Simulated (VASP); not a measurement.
# HOs12 (a cell with a defect) in VASP: relaxation of the atoms with PBE

Aim: the relaxation of the atoms of HOs12 (a cell with a defect) with PBE.

Everything below comes from runs of VASP 6.6.1. Logs are shortened: lines on timing, memory, paths and dates and some standing lists are left out, and cuts for length are marked.

**1. The cell of the first run**

The cell holds a defect, 13 atoms: a = 5.480 Å, b = 8.220 Å, c = 4.326 Å, α = 90.00°, β = 90.00°, γ = 120.00°.

**2. Relaxation of the atoms, PBE**

Input file INCAR:

```
ALGO = Normal
EDIFF = 1E-6
EDIFFG = -0.08
ENCUT = 520
GGA = PE
IBRION = 2
ISIF = 2
ISMEAR = -1
LASPH = T
LCHARG = F
LREAL = F
LWAVE = F
NELM = 100
NSW = 45
PREC = Accurate
SIGMA = 0.05
```

Input file KPOINTS:

```
k-points
0
Gamma
  3 2 3
```

Input file POSCAR:

```
HOs12
1.0
    5.4800000000      0.0000000000      0.0000000000
   -4.1100000000      7.1187290000      0.0000000000
    0.0000000000      0.0000000000      4.3264600000
Os H
12 1
Direct
    0.0000000000      0.0000000000      0.0000000000
    0.1666667000      0.2222222000      0.5000000000
    0.0000000000      0.3333333000      0.0000000000
    0.1666667000      0.5555556000      0.5000000000
    0.0000000000      0.6666667000      0.0000000000
    0.1666667000      0.8888889000      0.5000000000
    0.5000000000      0.0000000000      0.0000000000
    0.6666667000      0.2222222000      0.5000000000
    0.5000000000      0.3333333000      0.0000000000
    0.6666667000      0.5555556000      0.5000000000
    0.5000000000      0.6666667000      0.0000000000
    0.6666667000      0.8888889000      0.5000000000
    0.3428714000      0.1130899000      0.2550397000
```

Potentials or basis: VASP PAW PBE potentials, release 64 (Os, H).

Launch:

```
cat potpaw_PBE.64/Os/POTCAR potpaw_PBE.64/H/POTCAR > POTCAR
mpirun -np 1 vasp_std > vasp.out
```

OUTCAR:

```text
EDIFF = 1E-6
   EDIFFG = -0.08
   ENCUT = 520
   GGA = PE
   IBRION = 2
   ISIF = 2
   ISMEAR = -1
   LASPH = T
   LREAL = F
   NELM = 100
   NSW = 45
   PREC = Accurate

 ion  position               nearest neighbor table
   1  0.000  0.000  0.000-  13 1.97  12 2.68  12 2.68   2 2.68   2 2.68   6 2.68   6 2.68   3 2.74
                             5 2.74   9 2.74  11 2.74   7 2.74   7 2.74
   2  0.167  0.222  0.500-  13 1.93   9 2.68   9 2.68   1 2.68   1 2.68   3 2.68   3 2.68   6 2.74
                            12 2.74   8 2.74   8 2.74  10 2.74   4 2.74
   3  0.000  0.333  0.000-   8 2.68   8 2.68   2 2.68   2 2.68   4 2.68   4 2.68   1 2.74   7 2.74
                             9 2.74   9 2.74  11 2.74   5 2.74
   4  0.167  0.556  0.500-  11 2.68  11 2.68   5 2.68   5 2.68   3 2.68   3 2.68   6 2.74  12 2.74
                            10 2.74  10 2.74   8 2.74   2 2.74
   5  0.000  0.667  0.000-  10 2.68  10 2.68   6 2.68   6 2.68   4 2.68   4 2.68   1 2.74   7 2.74
                            11 2.74  11 2.74   9 2.74   3 2.74
   6  0.167  0.889  0.500-  13 1.92   7 2.68   7 2.68   5 2.68   5 2.68   1 2.68   1 2.68   2 2.74
                             4 2.74   8 2.74  10 2.74  12 2.74  12 2.74
   7  0.500  0.000  0.000-  13 1.90   6 2.68   6 2.68   8 2.68   8 2.68  12 2.68  12 2.68  11 2.74
                             9 2.74   3 2.74   5 2.74   1 2.74   1 2.74
   8  0.667  0.222  0.500-  13 1.87   3 2.68   3 2.68   7 2.68   7 2.68   9 2.68   9 2.68  12 2.74
                             6 2.74   2 2.74   2 2.74   4 2.74  10 2.74
   9  0.500  0.333  0.000-  13 1.92   2 2.68   2 2.68   8 2.68   8 2.68  10 2.68  10 2.68   7 2.74
                             1 2.74   3 2.74   3 2.74   5 2.74  11 2.74
  10  0.667  0.556  0.500-   5 2.68   5 2.68  11 2.68  11 2.68   9 2.68   9 2.68  12 2.74   6 2.74
                             4 2.74   4 2.74   2 2.74   8 2.74
  11  0.500  0.667  0.000-   4 2.68   4 2.68  12 2.68  12 2.68  10 2.68  10 2.68   7 2.74   1 2.74
                             5 2.74   5 2.74   3 2.74   9 2.74
  12  0.667  0.889  0.500-   1 2.68   1 2.68  11 2.68  11 2.68   7 2.68   7 2.68   8 2.74  10 2.74
                             2 2.74   4 2.74   6 2.74   6 2.74
  13  0.343  0.113  0.255-   8 1.87   7 1.90   6 1.92   9 1.92   2 1.93   1 1.97

  LATTYP: Found a simple monoclinic cell.
 ALAT       =     5.4800000000
 B/A-ratio  =     0.7895000000
 C/A-ratio  =     1.3228756879
 COS(beta)  =    -0.1889822319

  Lattice vectors:

 A1 = (   5.4800000000,   0.0000000000,   0.0000000000)
 A2 = (   0.0000000000,   0.0000000000,   4.3264600000)
 A3 = (  -1.3700000000,  -7.1187290000,   0.0000000000)

Analysis of symmetry for initial positions (statically):
=====================================================================
 Subroutine PRICEL returns:
 Original cell was already a primitive cell.

 Routine SETGRP: Setting up the symmetry group for a
 simple monoclinic supercell.

 Subroutine GETGRP returns: Found  1 space group operations
 (whereof  1 operations were pure point group operations)
 out of a pool of  4 trial point group operations.

The static configuration has the point symmetry C_1 .
[... 138 lines left out ...]
   NELM   =    100;   NELMIN=  2; NELMDL= -5     # of ELM steps
   EDIFF  = 0.1E-05   stopping-criterion for ELM
   LREAL  =      F    real-space projection
   EDIFFG = -.8E-01   stopping-criterion for IOM
   NSW    =     45    number of steps for IOM
   IBRION =      2    ionic relax: 0-MD 1-quasi-New 2-CG
   NFREE  =      1    steps in history (QN), initial steepest desc. (CG)
   ISIF   =      2    stress and relaxation
   ISYM   =      2    0-nonsym 1-usesym 2-fastsym
   POTIM  = 0.5000    time-step for ionic-motion
   TEBEG  =    0.0;   TEEND  =   0.0 temperature during run
   PSTRESS=    0.0 pullay stress
   NELECT =      97.0000    total number of electrons
   NUPDOWN=      -1.0000    fix difference up-down
   EMIN   =  10.00;   EMAX   =-10.00  energy-range for DOS
   EFERMI =   0.00;   METHOD = LEGACY
   ISMEAR =    -1;   SIGMA  =   0.05  broadening in eV -4-tet -1-fermi 0-gaus
   EFERMI_NEDOS =   21; number of points for ismear=-14 and -15
   IALGO  =     38    algorithm
   IMIX   =      4    mixing-type and parameters
     AMIX     =   0.40;   BMIX     =  1.00
     AMIX_MAG =   1.60;   BMIX_MAG =  1.00
  volume/ion in A,a.u.               =      12.98        87.61
  Fermi-wavevector in a.u.,A,eV,Ry     =   1.361111  2.572127 25.206464  1.852623
  Thomas-Fermi vector in A             =   2.487715
   LORBIT       =      0    0 simple, 1 ext, 2 COOP (PROOUT), +10 PAW based schemes
   GGA     = PE    functional components
   LHFCALC =     F    Hartree Fock is set to
   AEXX    =    0.0000 exact exchange contribution
   IVDW    =     0    specifies the selected vdW correction
   LEPSILON=     F    determine dielectric tensor
   LRPA    =     F    only Hartree local field effects (RPA)
 conjugate gradient relaxation of ions
 non-spin polarized calculation
  energy-cutoff  :      520.00
  volume of cell :      168.78
 maximum number of plane-waves:      4559
 NGX is ok and might be reduce to    42

--------------------------------------- Ionic step        1  -------------------------------------------

 number of electron      96.9999997 magnetization

 Free energy of the ion-electron system (eV)
  ---------------------------------------------------
  ext. energy  EPLUGINS =         0.00000000
  ---------------------------------------------------
  free energy    TOTEN  =      -136.43347379 eV

  energy without entropy =     -136.37974641  energy(sigma->0) =     -136.40661010

------------------------ aborting loop because EDIFF is reached ----------------------------------------

  FORCE on cell =-STRESS in cart. coord.  units (eV):
  Direction    XX          YY          ZZ          XY          YZ          ZX
  --------------------------------------------------------------------------------------
  -------------------------------------------------------------------------------------
  Total       14.3326410     14.5178144     11.8031081     -0.0375181      0.0304326      0.0011388
  in kB      136.0570640    137.8148803    112.0446835     -0.3561522      0.2888908      0.0108102
  external PRESSURE =     128.6388759 kB  Pullay stress =       0.0000000 kB
[... 222 lines left out ...]
--------------------------------------- Ionic step        6  -------------------------------------------

 number of electron      97.0000000 magnetization

 Free energy of the ion-electron system (eV)
  ---------------------------------------------------
  ext. energy  EPLUGINS =         0.00000000
  ---------------------------------------------------
  free energy    TOTEN  =      -136.58982088 eV

  energy without entropy =     -136.53745676  energy(sigma->0) =     -136.56363882

 E-fermi :   9.6129     XC(G=0): -14.0690

 val. band max:        9.6063217165   @ k =   0.3333   0.0000   0.3333
 cond. band min:       9.7754384691   @ k =   0.3333   0.0000   0.0000
 fundamental gap:      0.1691167527
 Fermi energy:         9.6128564634

 k-point     1 :       0.0000    0.0000    0.0000
  band No.  band energies     occupation
      1      -2.1765      2.00000
      2       0.3022      2.00000
      3       1.6769      2.00000
      4       1.7344      2.00000
      5       2.1060      2.00000
      6       2.4324      2.00000
[... 639 lines left out ...]
  FREE ENERGIE OF THE ION-ELECTRON SYSTEM (eV)
  ---------------------------------------------------
  free  energy   TOTEN  =      -136.5898208803 eV

  energy  without entropy=     -136.5374567638  energy(sigma->0) =     -136.56363882

 reached required accuracy - stopping structural energy minimisation
```

Wall time 14 min (1 thread of Intel Xeon 8481C, shared host); peak memory 0.32 GiB.

What came out:

```yaml
Free_energy: -136.5898 eV
Energy_gained_by_relaxing: 12.0 meV/atom
Ionic_steps: 6
Pressure_after_relaxing: 12.8 GPa
Largest_force_after_relaxing: 0.076 eV/Å
Band_gap_on_the_k_mesh: zero (an odd number of electrons rules out a gap without spin polarisation)
```

Forces in eV/Å, atoms in the order of the input:
```
Os  -0.006 -0.015  0.012
Os  -0.005 -0.010 -0.005
Os   0.001 -0.005 -0.013
Os   0.009 -0.003  0.003
Os   0.002  0.013  0.007
Os   0.010  0.011  0.017
Os   0.019  0.022  0.016
Os   0.008  0.012 -0.016
Os   0.008 -0.007 -0.009
Os   0.007 -0.011 -0.002
Os   0.008  0.010  0.002
Os   0.005  0.008  0.017
H   -0.067 -0.024 -0.029
```

The path:
```csv
step,energy change (eV),largest force (eV/Å),pressure (GPa)
1,0.0000,1.3470,12.86
2,-0.1058,0.7172,13.12
3,-0.1445,0.3479,12.72
4,-0.1553,0.0880,12.75
5,-0.1553,0.0885,12.76
6,-0.1563,0.0762,12.76
```

Final structure:
```cif
data_structure
_symmetry_space_group_name_H-M 'P 1'
_symmetry_Int_Tables_number 1
_cell_length_a 5.4800
_cell_length_b 8.2200
_cell_length_c 4.3265
_cell_angle_alpha 90.000
_cell_angle_beta 90.000
_cell_angle_gamma 120.000
_cell_volume 168.78
loop_
_atom_site_label
_atom_site_type_symbol
_atom_site_fract_x
_atom_site_fract_y
_atom_site_fract_z
_atom_site_occupancy
Os1 Os 0.99342 0.99811 0.99601 1
Os2 Os 0.16215 0.22367 0.50455 1
Os3 Os 0.00288 0.33631 0.00079 1
Os4 Os 0.16804 0.55600 0.49780 1
Os5 Os 0.99943 0.66433 0.00152 1
Os6 Os 0.16320 0.88442 0.50602 1
Os7 Os 0.50463 0.99823 0.99518 1
Os8 Os 0.67490 0.22480 0.50512 1
Os9 Os 0.50301 0.33768 0.99390 1
Os10 Os 0.66747 0.55797 0.49856 1
Os11 Os 0.49877 0.66636 0.00229 1
Os12 Os 0.66508 0.88611 0.49951 1
H1 H 0.33989 0.11244 0.25377 1
```

Levels at points of the mesh, in eV from the Fermi level:
```
           k point  band 44  band 45  band 46  band 47  band 48  band 49  band 50  band 51  band 52  band 53
(0.00, 0.00, 0.00)    -1.63    -0.46     0.17     0.28     0.50     0.53     0.69     0.74     0.82     0.83
(0.00, 0.50, 0.00)    -1.85    -1.68    -1.58    -1.50    -1.35     0.67     0.75     1.83     1.91     1.91
```

Caveat: the k points lie up to 0.48 Å⁻¹ apart, too coarse for converged energies and pressures of a metal; spin-orbit coupling is left out, which moves the levels of the heavy elements; the relaxation stopped at a loose force limit of 0.08 eV/Å, so its end isn't a converged minimum.

The gap in the log of VASP goes by the Fermi energy; the results here count the filled bands.